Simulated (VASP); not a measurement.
Write the native input for VASP 6.6.1 that does the following.

```yaml
Task: single point
Functional: LDA
Potentials_or_basis: VASP PAW LDA potentials, release 64 (Na_pv, H, F)
Cutoff: 520 eV
k_mesh: 7 × 7 × 7
Occupations: fermi-dirac, width 0.03 eV
Spin: no spin polarisation
Dipole_correction: no
Further_INCAR_settings: ALGO = Normal; EDIFF = 1e-06; NBANDS = 19
```

The structure of NaHF2 lies in POSCAR:

```
NaHF2
1.0
    1.6972920983      0.9799320498      4.5708320076
   -1.6972920983      0.9799320498      4.5708320076
    0.0000000000     -1.9598640997      4.5708320076
Na H F
1 1 2
Direct
    0.0000000000      0.0000000000      0.0000000000
    0.5082918820      0.5082918820      0.5082918820
    0.5746269380      0.5746269380      0.5746269380
    0.4170811800      0.4170811800      0.4170811800
```

This cell differs from its parent crystal: shortest bond scaled by 0.8.

These files were run (other wordings do the same):

INCAR

```
SYSTEM = NaHF2
  PREC = Accurate
  ENCUT = 520
  EDIFF = 1E-6
  ISMEAR = -1
  SIGMA = 0.03
  LREAL = .False.
  LASPH = .True.
  NELM = 100
  ALGO = Normal
  ISIF = 2
  LWAVE = .False.
  LCHARG = .False.
  GGA = CA
  NBANDS = 19
```

KPOINTS

```
regular mesh
0
Gamma
  7 7 7
  0 0 0
```

Potentials or basis: VASP PAW LDA potentials, release 64 (Na_pv, H, F).

Command:

```bash
$ cat potpaw_LDA.64/Na_pv/POTCAR potpaw_LDA.64/H/POTCAR potpaw_LDA.64/F/POTCAR > POTCAR
$ mpirun -np 1 vasp_std > vasp.out
```

It gave:

```yaml
Pressure: 6.8 GPa
Largest_force: 7.292 eV/Å
Band_gap_on_the_k_mesh: 6.24 eV (least direct gap 6.31 eV)
```

Caveat: the cell differs from its parent crystal (shortest bond scaled by 0.8); the stress differs along the axes, from -2 to 25 GPa; forces of over 1 eV/Å act on the atoms, so gaps and moduli don't describe the material at rest.

Run time: 61 s on 1 thread of Intel(R) Xeon(R) Platinum 8488C (Sapphire Rapids), with other jobs on the host, peak memory 0.2 GiB.
